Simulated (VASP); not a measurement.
# PtSe2 (P-3m1) in VASP: further runs

PtSe2 is run at these levels: PBE; tasks: single point.

Program: VASP 6.6.1. These are calculated values, not measurements. Logs are shortened: lines on timing, memory, paths and dates and some standing lists are left out, and cuts for length are marked.

### Step 1. The cell of the first run

Symmetry: P-3m1, No. 164, trigonal system. Conventional cell: a = 3.729 Å, b = 3.729 Å, c = 5.277 Å, α = 90.00°, β = 90.00°, γ = 120.00°. Within 3.3 Å of Pt (site symmetry -3m) lie 6 Se at 2.51 Å. Within 3.5 Å of Se (site symmetry 3m) lie 3 Pt at 2.51 Å and 6 Se at 3.37 to 3.44 Å.

### Step 2. Single point, PBE

Contents of INCAR:

```
SYSTEM = PtSe2
ALGO     = Normal         ! electronic algorithm
EDIFF    = 1E-6           ! SCF threshold, eV
ENCUT    = 500            ! plane-wave cutoff, eV
GGA      = PE             ! functional
GGA_COMPAT= .False.      
ISIF     = 2              ! what is computed and relaxed
ISMEAR   = -1             ! smearing method
LASPH    = .True.         ! aspherical terms in the spheres
LCHARG   = .False.        ! write CHGCAR
LREAL    = .False.        ! projectors in reciprocal space
LWAVE    = .False.        ! write WAVECAR
NBANDS   = 18             ! bands
NELM     = 120            ! most SCF steps
PREC     = Accurate       ! precision mode
SIGMA    = 0.02           ! smearing width, eV
```

Contents of KPOINTS:

```
k-points
0
Gamma
  4 4 4
  0 0 0
```

Contents of POSCAR:

```
PtSe2
1.0
    3.7286599650      0.0000000000      0.0000000000
   -1.8643299825      3.2291142518      0.0000000000
    0.0000000000      0.0000000000      5.2770333951
Pt Se
1 2
Direct
    0.0000000000      0.0000000000      0.0000000000
    0.3333333333      0.6666666667      0.2462223074
    0.6666666667      0.3333333333      0.7537776926
```

Potentials or basis: VASP PAW PBE potentials, release 64 (Pt, Se).

Run with:

```sh
$ cat potpaw_PBE.64/Pt/POTCAR potpaw_PBE.64/Se/POTCAR > POTCAR
$ mpirun -np 1 vasp_std > vasp.out
```

OUTCAR:

```text
SYSTEM = PtSe2
   EDIFF = 1E-6
   ENCUT = 500
   GGA = PE
   ISIF = 2
   ISMEAR = -1
   LASPH = .True.
   LREAL = .False.
   NELM = 120
   PREC = Accurate

 ion  position               nearest neighbor table
   1  0.000  0.000  0.000-   2 2.51   3 2.51   3 2.51   2 2.51   3 2.51   2 2.51
   2  0.333  0.667  0.246-   1 2.51   1 2.51   1 2.51
   3  0.667  0.333  0.754-   1 2.51   1 2.51   1 2.51

  LATTYP: Found a hexagonal cell.
 ALAT       =     3.7286599650
 C/A-ratio  =     1.4152627069

  Lattice vectors:

 A1 = (   3.7286599650,   0.0000000000,   0.0000000000)
 A2 = (  -1.8643299825,   3.2291142518,   0.0000000000)
 A3 = (   0.0000000000,   0.0000000000,   5.2770333951)

Analysis of symmetry for initial positions (statically):
=====================================================================
 Subroutine PRICEL returns:
 Original cell was already a primitive cell.

 Routine SETGRP: Setting up the symmetry group for a
 hexagonal supercell.

 Subroutine GETGRP returns: Found 12 space group operations
 (whereof 12 operations were pure point group operations)
 out of a pool of 24 trial point group operations.

The static configuration has the point symmetry D_3d.

Analysis of symmetry for dynamics (positions and initial velocities):
=====================================================================
 Subroutine PRICEL returns:
 Original cell was already a primitive cell.

 Routine SETGRP: Setting up the symmetry group for a
 hexagonal supercell.

 Subroutine GETGRP returns: Found 12 space group operations
 (whereof 12 operations were pure point group operations)
 out of a pool of 24 trial point group operations.

The dynamic configuration has the point symmetry D_3d.

 Subroutine INISYM returns: Found 12 space group operations
 (whereof 12 operations are pure point group operations),
 and found     1 'primitive' translations

----------------------------------------------------------------------------------------

                                     Primitive cell

  volume of cell :      63.5369

  direct lattice vectors                    reciprocal lattice vectors
     3.728659965  0.000000000  0.000000000     0.268192865  0.154841223  0.000000000
    -1.864329982  3.229114252  0.000000000     0.000000000  0.309682446  0.000000000
     0.000000000  0.000000000  5.277033395     0.000000000  0.000000000  0.189500412

  length of vectors
     3.728659965  3.728659965  5.277033395     0.309682446  0.309682446  0.189500412

  position of ions in fractional coordinates (direct lattice)
     0.000000000  0.000000000  0.000000000
     0.333333333  0.666666667  0.246222307
     0.666666667  0.333333333  0.753777693

  ion indices of the primitive-cell ions
   primitive index   ion index
                 1           1
                 2           2
                 3           3

----------------------------------------------------------------------------------------

 KPOINTS: k-points

Automatic generation of k-mesh.
 Grid dimensions read from file:
 generate k-points for:    4    4    4

 Generating k-lattice:

  Cartesian coordinates                     Fractional coordinates (reciprocal lattice)
     0.067048216  0.038710306  0.000000000     0.250000000 -0.000000000  0.000000000
     0.000000000  0.077420612  0.000000000     0.000000000  0.250000000  0.000000000
     0.000000000  0.000000000  0.047375103     0.000000000  0.000000000  0.250000000

  Length of vectors
     0.077420612  0.077420612  0.047375103

  Shift w.r.t. Gamma in fractional coordinates (k-lattice)
     0.000000000  0.000000000  0.000000000

 Subroutine IBZKPT returns following result:
 ===========================================

 Found     13 irreducible k-points:

 Following reciprocal coordinates:
            Coordinates               Weight
  0.000000  0.000000  0.000000      1.000000
  0.250000  0.000000  0.000000      6.000000
  0.500000  0.000000  0.000000      3.000000
  0.250000  0.250000  0.000000      6.000000
  0.000000  0.000000  0.250000      2.000000
  0.250000  0.000000  0.250000      6.000000
  0.000000  0.250000  0.250000      6.000000
  0.500000  0.000000  0.250000      6.000000
  0.250000  0.250000  0.250000     12.000000
  0.000000  0.000000  0.500000      1.000000
  0.250000  0.000000  0.500000      6.000000
  0.500000  0.000000  0.500000      3.000000
  0.250000  0.250000  0.500000      6.000000
   k-points           NKPTS =     13   k-points in BZ     NKDIM =     13   number of bands    NBANDS=     18
   number of dos      NEDOS =    301   number of ions     NIONS =      3
   total plane-waves  NPLWV =  31360
   dimension x,y,z NGX =    28 NGY =   28 NGZ =   40
   dimension x,y,z NGXF=    56 NGYF=   56 NGZF=   80
   ions per type =               1   2
   NGX,Y,Z   is equivalent  to a cutoff of  12.48, 12.48, 12.60 a.u.
   NGXF,Y,Z  is equivalent  to a cutoff of  24.97, 24.97, 25.20 a.u.
 SYSTEM =  PtSe2
   PREC   = accura    normal or accurate (medium, high low for compatibility)
   ISTART =      0    job   : 0-new  1-cont  2-samecut
   ICHARG =      2    charge: 1-file 2-atom 10-const
   ISPIN  =      1    spin polarized calculation?
   LNONCOLLINEAR =      F non collinear calculations
   LSORBIT =      F    spin-orbit coupling
   LASPH  =      T    aspherical Exc in radial PAW
   ENCUT  =  500.0 eV  36.75 Ry    6.06 a.u.   6.80  6.80  9.62*2*pi/ulx,y,z
   NELM   =    120;   NELMIN=  2; NELMDL= -5     # of ELM steps
   EDIFF  = 0.1E-05   stopping-criterion for ELM
   LREAL  =      F    real-space projection
   EDIFFG = 0.1E-04   stopping-criterion for IOM
   NSW    =      0    number of steps for IOM
   IBRION =     -1    ionic relax: 0-MD 1-quasi-New 2-CG
   NFREE  =      0    steps in history (QN), initial steepest desc. (CG)
   ISIF   =      2    stress and relaxation
   ISYM   =      2    0-nonsym 1-usesym 2-fastsym
   POTIM  = 0.5000    time-step for ionic-motion
   TEBEG  =    0.0;   TEEND  =   0.0 temperature during run
   PSTRESS=    0.0 pullay stress
   NELECT =      22.0000    total number of electrons
   NUPDOWN=      -1.0000    fix difference up-down
   EMIN   =  10.00;   EMAX   =-10.00  energy-range for DOS
   EFERMI =   0.00;   METHOD = LEGACY
   ISMEAR =    -1;   SIGMA  =   0.02  broadening in eV -4-tet -1-fermi 0-gaus
   EFERMI_NEDOS =   21; number of points for ismear=-14 and -15
   IALGO  =     38    algorithm
   IMIX   =      4    mixing-type and parameters
     AMIX     =   0.40;   BMIX     =  1.00
     AMIX_MAG =   1.60;   BMIX_MAG =  1.00
  volume/ion in A,a.u.               =      21.18       142.92
  Fermi-wavevector in a.u.,A,eV,Ry     =   1.149583  2.172397 17.980662  1.321541
  Thomas-Fermi vector in A             =   2.286252
   LORBIT       =      0    0 simple, 1 ext, 2 COOP (PROOUT), +10 PAW based schemes
   GGA     = PE    functional components
   LHFCALC =     F    Hartree Fock is set to
   AEXX    =    0.0000 exact exchange contribution
   IVDW    =     0    specifies the selected vdW correction
   LEPSILON=     F    determine dielectric tensor
   LRPA    =     F    only Hartree local field effects (RPA)
 non-spin polarized calculation
  energy-cutoff  :      500.00
  volume of cell :       63.54
 maximum number of plane-waves:      1651
 NGX is ok and might be reduce to    28

 number of electron      21.9999999 magnetization

 Free energy of the ion-electron system (eV)
  ---------------------------------------------------
  ext. energy  EPLUGINS =         0.00000000
  ---------------------------------------------------
  free energy    TOTEN  =       -14.26881320 eV

  energy without entropy =      -14.26711457  energy(sigma->0) =      -14.26796389

 E-fermi :   5.9603     XC(G=0): -10.3881

 val. band max:        5.7091172115   @ k =   0.0000   0.2500   0.2500
 cond. band min:       5.9925108294   @ k =   0.0000   0.2500   0.2500
 fundamental gap:      0.2833936178
 Fermi energy:         5.9602773021

 k-point     1 :       0.0000    0.0000    0.0000
  band No.  band energies     occupation
      1      -9.4217      2.00000
      2      -6.9491      2.00000
      3      -0.9662      2.00000
      4      -0.2402      2.00000
      5      -0.2402      2.00000
      6       2.0812      2.00000
[... 10 lines left out ...]
     17      13.3640      0.00000
     18      17.6500      0.00000

 k-point     2 :       0.2500    0.0000    0.0000
  band No.  band energies     occupation
      1      -8.7903      2.00000
      2      -7.1439      2.00000
      3      -0.2967      2.00000
      4       0.1064      2.00000
      5       0.1782      2.00000
      6       0.8907      2.00000
[... 10 lines left out ...]
     17      14.2677      0.00000
     18      14.4128      0.00000

 k-point     3 :       0.5000    0.0000    0.0000
  band No.  band energies     occupation
      1      -7.6722      2.00000
      2      -7.6465      2.00000
      3      -1.1614      2.00000
      4       0.3231      2.00000
      5       0.8114      2.00000
      6       1.7209      2.00000
[... 10 lines left out ...]
     17      13.4530      0.00000
     18      17.0796      0.00000

 k-point     4 :       0.2500    0.2500    0.0000
  band No.  band energies     occupation
      1      -7.9134      2.00000
      2      -7.3868      2.00000
      3      -0.5046      2.00000
      4       0.2384      2.00000
      5       0.2610      2.00000
      6       1.0764      2.00000
[... 10 lines left out ...]
     17      14.8928      0.00000
     18      14.9014      0.00000

 k-point     5 :       0.0000    0.0000    0.2500
  band No.  band energies     occupation
      1      -9.2392      2.00000
      2      -7.3430      2.00000
      3      -0.3153      2.00000
      4      -0.2216      2.00000
      5      -0.2216      2.00000
      6       2.0711      2.00000
[... 10 lines left out ...]
     17      13.1803      0.00000
     18      16.1779      0.00000

 k-point     6 :       0.2500    0.0000    0.2500
  band No.  band energies     occupation
      1      -8.6100      2.00000
      2      -7.4233      2.00000
      3      -0.3400      2.00000
      4       0.1413      2.00000
      5       0.3454      2.00000
      6       1.1507      2.00000
[... 10 lines left out ...]
     17      14.2835      0.00000
     18      14.5618      0.00000

 k-point     7 :       0.0000    0.2500    0.2500
  band No.  band energies     occupation
      1      -8.6514      2.00000
      2      -7.3431      2.00000
      3      -0.6278      2.00000
      4       0.0540      2.00000
      5       0.4257      2.00000
      6       0.9701      2.00000
[... 10 lines left out ...]
     17      15.3140      0.00000
     18      15.3322      0.00000

 k-point     8 :       0.5000    0.0000    0.2500
  band No.  band energies     occupation
      1      -7.7725      2.00000
      2      -7.5061      2.00000
      3      -1.2835      2.00000
      4       0.2442      2.00000
      5       0.5494      2.00000
      6       1.3918      2.00000
[... 10 lines left out ...]
     17      14.5124      0.00000
     18      15.1735      0.00000

 k-point     9 :       0.2500    0.2500    0.2500
  band No.  band energies     occupation
      1      -7.8323      2.00000
      2      -7.4557      2.00000
      3      -0.5724      2.00000
      4      -0.1129      2.00000
      5       0.4547      2.00000
      6       1.1267      2.00000
[... 10 lines left out ...]
     17      14.6422      0.00000
     18      14.9319      0.00000

 k-point    10 :       0.0000    0.0000    0.5000
  band No.  band energies     occupation
      1      -8.9690      2.00000
      2      -7.7993      2.00000
      3      -0.2028      2.00000
      4      -0.2028      2.00000
      5       0.5165      2.00000
      6       2.0617      2.00000
[... 10 lines left out ...]
     17      12.9362      0.00000
     18      14.9731      0.00000

 k-point    11 :       0.2500    0.0000    0.5000
  band No.  band energies     occupation
      1      -8.3801      2.00000
      2      -7.7112      2.00000
      3      -0.5406      2.00000
      4       0.0857      2.00000
      5       0.3309      2.00000
      6       1.3391      2.00000
[... 10 lines left out ...]
     17      15.0957      0.00000
     18      15.1517      0.00000

 k-point    12 :       0.5000    0.0000    0.5000
  band No.  band energies     occupation
      1      -7.8091      2.00000
      2      -7.4284      2.00000
      3      -1.4178      2.00000
      4       0.1738      2.00000
      5       0.4249      2.00000
      6       1.1070      2.00000
[... 10 lines left out ...]
     17      15.4163      0.00000
     18      16.0174      0.00000

 k-point    13 :       0.2500    0.2500    0.5000
  band No.  band energies     occupation
      1      -7.6684      2.00000
      2      -7.6076      2.00000
      3      -0.6465      2.00000
      4      -0.3193      2.00000
      5       0.6330      2.00000
      6       1.0935      2.00000
[... 10 lines left out ...]
     17      13.9469      0.00000
     18      15.4423      0.00000

------------------------ aborting loop because EDIFF is reached ----------------------------------------

  FORCE on cell =-STRESS in cart. coord.  units (eV):
  Direction    XX          YY          ZZ          XY          YZ          ZX
  --------------------------------------------------------------------------------------
  -------------------------------------------------------------------------------------
  Total        1.6893276      1.6893276      0.8592338      0.0000000      0.0000000      0.0000000
  in kB       42.5989049     42.5989049     21.6668569      0.0000000      0.0000000      0.0000000
  external PRESSURE =      35.6215556 kB  Pullay stress =       0.0000000 kB

 VOLUME and BASIS-vectors are now :
 -----------------------------------------------------------------------------
  energy-cutoff  :      500.00
  volume of cell :       63.54
      direct lattice vectors                 reciprocal lattice vectors
     3.728659965  0.000000000  0.000000000     0.268192865  0.154841223  0.000000000
    -1.864329982  3.229114252  0.000000000     0.000000000  0.309682446  0.000000000
     0.000000000  0.000000000  5.277033395     0.000000000  0.000000000  0.189500412

 POSITION                                       TOTAL-FORCE (eV/Angst)
 -----------------------------------------------------------------------------------
      0.00000      0.00000      0.00000         0.000000      0.000000      0.000000
     -0.00000      2.15274      1.29932        -0.000000      0.000000      0.230202
      1.86433      1.07637      3.97771         0.000000     -0.000000     -0.230202
 -----------------------------------------------------------------------------------
    total drift:                               -0.000000     -0.000000      0.000000

  FREE ENERGIE OF THE ION-ELECTRON SYSTEM (eV)
  ---------------------------------------------------
  free  energy   TOTEN  =       -14.2688132029 eV

  energy  without entropy=      -14.2671145748  energy(sigma->0) =      -14.26796389
```

Wall time 22 s (1 thread of Intel Xeon 8481C, shared host); peak memory 0.18 GiB.

What came out:

- Free energy: -14.2688 eV
- Pressure: 3.6 GPa
- Largest force: 0.230 eV/Å
- Band gap on the k mesh: zero (bands 11 and 12 overlap by 0.19 eV)

Forces on the atoms (eV/Å):
```
Pt   0.000  0.000  0.000
Se   0.000  0.000  0.230
Se   0.000  0.000 -0.230
```

Caveat: the k points lie up to 0.49 Å⁻¹ apart; spin-orbit coupling is left out, which moves the levels of the heavy elements.

[end of part 1 of 2]

The gap in the log of VASP goes by the Fermi energy; the results here count the filled bands.